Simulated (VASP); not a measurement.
# Si17N24 (a cell with a defect) in VASP: single point with PBEsol

Aim: the single point of Si17N24 (a cell with a defect) with PBEsol.

All numbers are computed with VASP 6.6.1; they aren't measurements. Logs are shortened: lines on timing, memory, paths and dates and some standing lists are left out, and cuts for length are marked.

**1. The cell of the first run**

The cell holds a defect, 41 atoms: a = 7.625 Å, b = 7.625 Å, c = 8.731 Å, α = 90.00°, β = 90.00°, γ = 120.00°.

**2. Single point, PBEsol**

File INCAR:

```
SYSTEM = Si17N24
PREC = Accurate
ENCUT = 520
EDIFF = 1E-6
ISMEAR = -1
SIGMA = 0.05
LREAL = Auto
LASPH = .True.
NELM = 120
ALGO = Normal
ISIF = 2
LWAVE = .False.
LCHARG = .False.
GGA = PS
NBANDS = 120
GGA_COMPAT = .False.
```

File KPOINTS:

```
regular mesh
0
Gamma
  1 1 1
  0 0 0
```

File POSCAR:

```
Si17N24
1.0
    7.6247150000      0.0000000000      0.0000000000
   -3.8123570000      6.6031970000      0.0000000000
    0.0000000000      0.0000000000      8.7312990000
Si N
17 24
Direct
    0.1751400000      0.7682800000      0.0814900000
    0.1694400000      0.7763500000      0.4131900000
    0.1696200000      0.7587500000      0.7456400000
    0.2302700000      0.4057900000      0.0839600000
    0.2163400000      0.4471800000      0.5045000000
    0.5926200000      0.8237400000      0.0841000000
    0.5951700000      0.8246900000      0.4149800000
    0.5800900000      0.8093200000      0.7481000000
    0.8364700000      0.2354000000      0.2572800000
    0.8188900000      0.2192400000      0.5931600000
    0.8277300000      0.2247100000      0.9188400000
    0.7669700000      0.5928600000      0.2492200000
    0.7622000000      0.5876100000      0.5822200000
    0.7683200000      0.5918200000      0.9166900000
    0.4099300000      0.1806400000      0.2497700000
    0.4107900000      0.1699000000      0.5848700000
    0.4063700000      0.1730100000      0.9173900000
    0.3325300000      0.6664200000      0.0819900000
    0.3315200000      0.6757000000      0.4156800000
    0.3206100000      0.6519300000      0.7175600000
    0.6737500000      0.3343200000      0.2537700000
    0.6689400000      0.3294800000      0.5859700000
    0.6696600000      0.3309800000      0.9222800000
    0.3370100000      0.0284300000      0.0848000000
    0.3354400000      0.0329500000      0.4149200000
    0.3306200000      0.0249900000      0.7512600000
    0.9695600000      0.2951400000      0.0873200000
    0.9730200000      0.3022000000      0.4312400000
    0.9602300000      0.2938600000      0.7538700000
    0.7040100000      0.6727200000      0.0828100000
    0.6992800000      0.6688900000      0.4155400000
    0.6994500000      0.6655400000      0.7501900000
    0.6732500000      0.9710600000      0.2513500000
    0.6648500000      0.9602200000      0.5832700000
    0.6589500000      0.9599100000      0.9148200000
    0.0289200000      0.7022500000      0.2472600000
    0.0248400000      0.7012700000      0.5789500000
    0.0308300000      0.6990700000      0.9148200000
    0.3109200000      0.3373200000      0.2446500000
    0.3211000000      0.3271100000      0.5772800000
    0.3156600000      0.3361300000      0.9277100000
```

Potentials or basis: VASP PAW PBE potentials, release 64 (Si, N).

Command:

```sh
> cat potpaw_PBE.64/Si/POTCAR potpaw_PBE.64/N/POTCAR > POTCAR
> mpirun -np 1 vasp_gam > vasp.out
```

OUTCAR:

```text
SYSTEM = Si17N24
   PREC = Accurate
   ENCUT = 520
   EDIFF = 1E-6
   ISMEAR = -1
   LREAL = Auto
   LASPH = .True.
   NELM = 120
   ISIF = 2
   GGA = PS

 ion  position               nearest neighbor table
   1  0.175  0.768  0.081-  18 1.72  24 1.74  38 1.74  36 1.74   2 2.90   3 2.93   6 2.99   4 3.00
                            17 3.04  14 3.05  12 3.08  15 3.10
   2  0.169  0.776  0.413-  25 1.72  36 1.72  37 1.73  19 1.75   5 2.82   1 2.90   3 2.91  16 3.02
                            12 3.02  15 3.04  13 3.07   7 3.08
   3  0.170  0.759  0.746-  20 1.73  38 1.74  37 1.75  26 1.77   2 2.91   1 2.93   8 2.96  14 3.05
                            13 3.06  16 3.07  17 3.13
   4  0.230  0.406  0.084-  41 1.71  39 1.71  27 1.73  18 1.73   1 3.00   6 3.00   9 3.02  11 3.03
                            15 3.04  17 3.07
   5  0.216  0.447  0.505-  40 1.62  19 1.70  28 1.74  20 2.30  10 2.75   2 2.82   7 2.99
   6  0.593  0.824  0.084-  18 1.73  35 1.73  30 1.74  33 1.76   7 2.89   8 2.94   1 2.99   4 3.00
                            11 3.03  12 3.05  14 3.07   9 3.12
   7  0.595  0.825  0.415-  34 1.72  33 1.73  31 1.73  19 1.75   6 2.89   8 2.91   5 2.99  10 3.04
                            12 3.04  13 3.05   9 3.05   2 3.08
   8  0.580  0.809  0.748-  32 1.74  20 1.75  34 1.75  35 1.76   7 2.91   6 2.94   3 2.96  10 3.04
                            13 3.04  14 3.06  11 3.14
   9  0.836  0.235  0.257-  27 1.73  21 1.74  33 1.76  28 1.77  10 2.94  11 2.96   4 3.02  12 3.03
                             7 3.05  15 3.07   6 3.12
  10  0.819  0.219  0.593-  29 1.69  34 1.72  22 1.73  28 1.74   5 2.75  11 2.84   9 2.94  16 2.94
                             8 3.04   7 3.04  13 3.05
  11  0.828  0.225  0.919-  29 1.69  27 1.74  23 1.76  35 1.77  10 2.84   9 2.96   6 3.03   4 3.03
                            17 3.03  14 3.05   8 3.14
  12  0.767  0.593  0.249-  21 1.73  30 1.73  31 1.74  36 1.74  14 2.90  13 2.91  15 2.96   2 3.02
                             9 3.03   7 3.04   6 3.05   1 3.08
  13  0.762  0.588  0.582-  22 1.73  32 1.74  37 1.74  31 1.74  12 2.91  14 2.92  16 2.96   8 3.04
                            10 3.05   7 3.05   3 3.06   2 3.07
  14  0.768  0.592  0.917-  32 1.73  30 1.74  23 1.74  38 1.74  12 2.90  13 2.92  17 3.00  11 3.05
[... 17 lines left out ...]
  28  0.973  0.302  0.431-   5 1.74  10 1.74   9 1.77
  29  0.960  0.294  0.754-  11 1.69  10 1.69
  30  0.704  0.673  0.083-  12 1.73   6 1.74  14 1.74
  31  0.699  0.669  0.416-   7 1.73  12 1.74  13 1.74
  32  0.699  0.666  0.750-  14 1.73  13 1.74   8 1.74
  33  0.673  0.971  0.251-   7 1.73   6 1.76   9 1.76
  34  0.665  0.960  0.583-   7 1.72  10 1.72   8 1.75
  35  0.659  0.960  0.915-   6 1.73   8 1.76  11 1.77
  36  0.029  0.702  0.247-   2 1.72  12 1.74   1 1.74
  37  0.025  0.701  0.579-   2 1.73  13 1.74   3 1.75
  38  0.031  0.699  0.915-   1 1.74   3 1.74  14 1.74
  39  0.311  0.337  0.245-  15 1.70   4 1.71
  40  0.321  0.327  0.577-   5 1.62  16 1.65
  41  0.316  0.336  0.928-  17 1.70   4 1.71

  LATTYP: Found a hexagonal cell.
 ALAT       =     7.6247150000
 C/A-ratio  =     1.1451311951

  Lattice vectors:

 A1 = (   7.6247150000,   0.0000000000,   0.0000000000)
 A2 = (  -3.8123570000,   6.6031970000,   0.0000000000)
 A3 = (   0.0000000000,   0.0000000000,   8.7312990000)

Analysis of symmetry for initial positions (statically):
=====================================================================
 Subroutine PRICEL returns:
 Original cell was already a primitive cell.

 Routine SETGRP: Setting up the symmetry group for a
 hexagonal supercell.

 Subroutine GETGRP returns: Found  1 space group operations
 (whereof  1 operations were pure point group operations)
 out of a pool of 24 trial point group operations.

The static configuration has the point symmetry C_1 .

Analysis of symmetry for dynamics (positions and initial velocities):
=====================================================================
 Subroutine PRICEL returns:
 Original cell was already a primitive cell.

 Routine SETGRP: Setting up the symmetry group for a
 hexagonal supercell.

 Subroutine GETGRP returns: Found  1 space group operations
 (whereof  1 operations were pure point group operations)
 out of a pool of 24 trial point group operations.

The dynamic configuration has the point symmetry C_1 .

 Subroutine INISYM returns: Found  1 space group operations
 (whereof  1 operations are pure point group operations),
[... 57 lines left out ...]
     0.315660000  0.336130000  0.927710000

  ion indices of the primitive-cell ions
   primitive index   ion index
                 1           1
                 2           2
                 3           3
                 4           4
                 5           5
                 6           6
[... 33 lines left out ...]
                40          40
                41          41

----------------------------------------------------------------------------------------

 KPOINTS: regular mesh

Automatic generation of k-mesh.
 Grid dimensions read from file:
 generate k-points for:    1    1    1

 Generating k-lattice:

  Cartesian coordinates                     Fractional coordinates (reciprocal lattice)
     0.131152443  0.075720887  0.000000000     1.000000000 -0.000000000  0.000000000
     0.000000000  0.151441794  0.000000000     0.000000000  1.000000000  0.000000000
     0.000000000  0.000000000  0.114530495     0.000000000  0.000000000  1.000000000

  Length of vectors
     0.151441791  0.151441794  0.114530495

  Shift w.r.t. Gamma in fractional coordinates (k-lattice)
     0.000000000  0.000000000  0.000000000

 Subroutine IBZKPT returns following result:
 ===========================================

 Found      1 irreducible k-points:

 Following reciprocal coordinates:
            Coordinates               Weight
  0.000000  0.000000  0.000000      1.000000
   k-points           NKPTS =      1   k-points in BZ     NKDIM =      1   number of bands    NBANDS=    120
   number of dos      NEDOS =    301   number of ions     NIONS =     41
   total plane-waves  NPLWV = 252000
   dimension x,y,z NGX =    60 NGY =   60 NGZ =   70
   dimension x,y,z NGXF=   120 NGYF=  120 NGZF=  140
   ions per type =              17  24
   NGX,Y,Z   is equivalent  to a cutoff of  13.08, 13.08, 13.33 a.u.
   NGXF,Y,Z  is equivalent  to a cutoff of  26.16, 26.16, 26.66 a.u.
 SYSTEM =  Si17N24
   PREC   = accura    normal or accurate (medium, high low for compatibility)
   ISTART =      0    job   : 0-new  1-cont  2-samecut
   ICHARG =      2    charge: 1-file 2-atom 10-const
   ISPIN  =      1    spin polarized calculation?
   LNONCOLLINEAR =      F non collinear calculations
   LSORBIT =      F    spin-orbit coupling
   LASPH  =      T    aspherical Exc in radial PAW
   ENCUT  =  520.0 eV  38.22 Ry    6.18 a.u.  14.18 14.18 16.23*2*pi/ulx,y,z
   NELM   =    120;   NELMIN=  2; NELMDL= -5     # of ELM steps
   EDIFF  = 0.1E-05   stopping-criterion for ELM
   LREAL  =      T    real-space projection
   EDIFFG = 0.1E-04   stopping-criterion for IOM
   NSW    =      0    number of steps for IOM
   IBRION =     -1    ionic relax: 0-MD 1-quasi-New 2-CG
   NFREE  =      0    steps in history (QN), initial steepest desc. (CG)
   ISIF   =      2    stress and relaxation
   ISYM   =      2    0-nonsym 1-usesym 2-fastsym
   POTIM  = 0.5000    time-step for ionic-motion
   TEBEG  =    0.0;   TEEND  =   0.0 temperature during run
   PSTRESS=    0.0 pullay stress
   NELECT =     188.0000    total number of electrons
   NUPDOWN=      -1.0000    fix difference up-down
   EMIN   =  10.00;   EMAX   =-10.00  energy-range for DOS
   EFERMI =   0.00;   METHOD = LEGACY
   ISMEAR =    -1;   SIGMA  =   0.05  broadening in eV -4-tet -1-fermi 0-gaus
   EFERMI_NEDOS =   21; number of points for ismear=-14 and -15
   IALGO  =     38    algorithm
   IMIX   =      4    mixing-type and parameters
     AMIX     =   0.40;   BMIX     =  1.00
     AMIX_MAG =   1.60;   BMIX_MAG =  1.00
  volume/ion in A,a.u.               =      10.72        72.36
  Fermi-wavevector in a.u.,A,eV,Ry     =   1.233413  2.330813 20.698648  1.521308
  Thomas-Fermi vector in A             =   2.368144
   LORBIT       =      0    0 simple, 1 ext, 2 COOP (PROOUT), +10 PAW based schemes
   GGA     = PS    functional components
   LHFCALC =     F    Hartree Fock is set to
   AEXX    =    0.0000 exact exchange contribution
   IVDW    =     0    specifies the selected vdW correction
   LEPSILON=     F    determine dielectric tensor
   LRPA    =     F    only Hartree local field effects (RPA)
 non-spin polarized calculation
  energy-cutoff  :      520.00
  volume of cell :      439.60
 maximum number of plane-waves:      5954
 NGX is ok and might be reduce to    60
   NGX = 29   NGY = 29   NGZ = 33

 number of electron     188.0000003 magnetization

 Free energy of the ion-electron system (eV)
  ---------------------------------------------------
  ext. energy  EPLUGINS =         0.00000000
  ---------------------------------------------------
  free energy    TOTEN  =      -340.16449051 eV

  energy without entropy =     -339.98800860  energy(sigma->0) =     -340.07624955

 E-fermi :   6.0151     XC(G=0): -10.8353

 val. band max:        5.9625252081   @ k =   0.0000   0.0000   0.0000
 cond. band min:       6.0476583174   @ k =   0.0000   0.0000   0.0000
 fundamental gap:      0.0851331093
 Fermi energy:         6.0151472518

 k-point     1 :       0.0000    0.0000    0.0000
  band No.  band energies     occupation
      1     -12.0514      2.00000
      2     -10.9558      2.00000
      3     -10.6803      2.00000
      4     -10.6380      2.00000
      5     -10.3833      2.00000
      6     -10.1370      2.00000
[... 98 lines left out ...]
    105      11.3794      0.00000
    106      11.6414      0.00000
 [bands above 106 left out]

------------------------ aborting loop because EDIFF is reached ----------------------------------------

  FORCE on cell =-STRESS in cart. coord.  units (eV):
  Direction    XX          YY          ZZ          XY          YZ          ZX
  --------------------------------------------------------------------------------------
  -------------------------------------------------------------------------------------
  Total        5.6863794      1.4982847     -1.6344989     -3.3582422     -7.1907901     -2.2889228
  in kB       20.7247685      5.4606983     -5.9571495    -12.2395617    -26.2077939     -8.3422844
  external PRESSURE =       6.7427725 kB  Pullay stress =       0.0000000 kB

 VOLUME and BASIS-vectors are now :
 -----------------------------------------------------------------------------
  energy-cutoff  :      520.00
  volume of cell :      439.60
      direct lattice vectors                 reciprocal lattice vectors
     7.624715000  0.000000000  0.000000000     0.131152443  0.075720887  0.000000000
    -3.812357000  6.603197000  0.000000000     0.000000000  0.151441794  0.000000000
     0.000000000  0.000000000  8.731299000     0.000000000  0.000000000  0.114530495

 POSITION                                       TOTAL-FORCE (eV/Angst)
 -----------------------------------------------------------------------------------
     -1.59357      5.07310      0.71151        -0.068047      0.443583      0.046198
     -1.66779      5.12639      3.60769         0.103547      0.328140     -0.016820
     -1.59932      5.01018      6.51041         0.246949      0.370080     -0.083858
      0.20873      2.67951      0.73308         0.214850     -0.025801      0.041198
     -0.05528      2.95282      4.40494         0.037311     -0.110543      0.165569
      1.37817      5.43932      0.73430         0.204046      0.051295     -0.002017
[... 33 lines left out ...]
      1.20124      2.15997      5.04040         0.179766      0.017450      0.117931
      1.12537      2.21953      8.10011        -0.001523     -0.046401     -0.159084
 -----------------------------------------------------------------------------------
    total drift:                               -0.006957     -0.000367     -0.000689

  FREE ENERGIE OF THE ION-ELECTRON SYSTEM (eV)
  ---------------------------------------------------
  free  energy   TOTEN  =      -340.1644905052 eV

  energy  without entropy=     -339.9880085991  energy(sigma->0) =     -340.07624955
```

Wall time 3.5 min (1 thread of Intel Xeon 8481C, shared host); peak memory 0.51 GiB.

Results:

```yaml
Free_energy: -340.1645 eV
Pressure: 0.7 GPa
Largest_force: 0.496 eV/Å
```

Forces in eV/Å, atoms in the order of the input:
```
Si  -0.068  0.444  0.046
Si   0.104  0.328 -0.017
Si   0.247  0.370 -0.084
Si   0.215 -0.026  0.041
Si   0.037 -0.111  0.166
Si   0.204  0.051 -0.002
Si   0.116 -0.045 -0.023
Si  -0.050 -0.002 -0.101
Si  -0.054 -0.068  0.291
Si   0.202 -0.094  0.027
Si  -0.070 -0.182 -0.252
Si  -0.195 -0.059  0.035
Si  -0.150  0.247  0.000
Si  -0.260 -0.060 -0.018
Si   0.054  0.054 -0.023
Si  -0.340 -0.149  0.087
Si  -0.015  0.031 -0.131
N    0.016  0.086  0.062
N   -0.024 -0.070 -0.207
N   -0.005 -0.027  0.034
N   -0.026 -0.080  0.010
N   -0.074 -0.107  0.032
N   -0.011 -0.058 -0.239
N   -0.116 -0.279  0.017
N   -0.032 -0.208  0.063
N   -0.042 -0.026  0.157
N   -0.195 -0.088 -0.055
N   -0.454 -0.036 -0.148
N   -0.491 -0.058 -0.031
N    0.121  0.036  0.004
N    0.181 -0.048 -0.029
N    0.226 -0.023  0.083
N    0.053 -0.064  0.002
N    0.132 -0.056  0.296
N    0.162 -0.076 -0.049
N    0.254  0.126 -0.020
N    0.042  0.062  0.045
N    0.237  0.088  0.001
N   -0.108  0.208 -0.031
N    0.180  0.017  0.118
N   -0.002 -0.046 -0.159
```

Caveat: the k points lie up to 0.95 Å⁻¹ apart, too coarse for converged energies, forces and pressures; the PAW data sets were made with another functional, which shifts forces and pressure a little.
